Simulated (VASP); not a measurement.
A run of VASP 6.6.1 is set up as follows.

INCAR

```
  PREC = Accurate
  ENCUT = 520
  EDIFF = 1E-6
  ISMEAR = -1
  SIGMA = 0.01
  LREAL = Auto
  LASPH = T
  NELM = 100
  ALGO = Normal
  ISIF = 2
  LWAVE = F
  LCHARG = T
  GGA = PE
  LELF = T
  LVHAR = T
  NBANDS = 125
```

Contents of KPOINTS:

```
Automatic mesh
0
Gamma
  1 1 1
  0.25 0.25 0.25
```

The input POSCAR:

```
Si18CN24
1.0
    7.6633883300      0.0000000000      0.0000000000
   -3.8316941700      6.6366889800      0.0000000000
    0.0000000000      0.0000000000      8.7784169900
Si N C
18 24 1
Direct
    0.2250990098      0.8203154888      0.2447980833
    0.4033267898      0.2323196332      0.0845265737
    0.8203161547      0.5897009841      0.0802169384
    0.1715109204      0.4064233471      0.2505549618
    0.5898060667      0.7689364113      0.2496005958
    0.7647342619      0.1737130065      0.0837961340
    0.2400070441      0.8271720050      0.5962210270
    0.4171651238      0.2514434150      0.4196355464
    0.8461711459      0.6326628619      0.4117676690
    0.1737578679      0.4056862681      0.5842846913
    0.5949688571      0.7707566703      0.5818732033
    0.7681343039      0.1824224221      0.4172530197
    0.2317986836      0.8265280377      0.9194895946
    0.4079672553      0.2364372251      0.7522987297
    0.8241497792      0.5951239110      0.7533208636
    0.1719744386      0.4060131234      0.9173558827
    0.5933718468      0.7697318091      0.9162561785
    0.7657079171      0.1745562660      0.7500183675
    0.3306690142      0.6678634594      0.2493544021
    0.6616551548      0.3307521286      0.0808931335
    0.9686166183      0.6570668776      0.2384506615
    0.2986889160      0.9719149832      0.0843575871
    0.6684562727      0.7010771431      0.0832134932
    0.3270402164      0.2998428197      0.2509974979
    0.0278951525      0.3281419694      0.0837446478
    0.6951555843      0.0311961606      0.2518830602
    0.3350089908      0.6681089560      0.5858122763
    0.6735699975      0.3457952346      0.4167176521
    0.9763534900      0.6634346588      0.5899918075
    0.2612222395      0.9624636263      0.4213822104
    0.6460682259      0.6835354003      0.4147254579
    0.3386421025      0.3112372894      0.5871204428
    0.0312970344      0.3325165787      0.4178688933
    0.6905912105      0.0317132103      0.5820604676
    0.3321114705      0.6669252987      0.9171832087
    0.6674962812      0.3361341027      0.7517763843
    0.9689813240      0.6707820424      0.9171063361
    0.3074065726      0.9755162137      0.7565001892
    0.6729660308      0.7049181745      0.7492476627
    0.3284961164      0.3014819708      0.9180671525
    0.0289495199      0.3299686144      0.7501029482
    0.6991268175      0.0303745966      0.9167736638
    0.0373817759     -0.0938158462      0.4800740948
```

Potentials or basis: VASP PAW PBE potentials, release 64 (Si, N, C).

Launch:

```bash
$ cat potpaw_PBE.64/Si/POTCAR potpaw_PBE.64/N/POTCAR potpaw_PBE.64/C/POTCAR > POTCAR
$ mpirun -np 1 vasp_std > vasp.out
```

**Question.** Estimate the band gap on the k mesh.

**Answer.** 2.14 eV.

**Question.** What does it give for the pressure?

**Answer.** 1.4 GPa.

**Question.** What does it give for the largest force?

**Answer.** 0.151 eV/Å.

Stress tensor (GPa, compression positive):
```
 2.51 -0.58  0.62
-0.58 -1.12  0.53
 0.62  0.53  2.93
```

Run time: the PBE single point behind this (43 atoms in its input) took 8.1 min of wall time on one MPI rank of Intel Xeon 6975P-C (Granite Rapids). The host was shared with other jobs, which can slow a run.
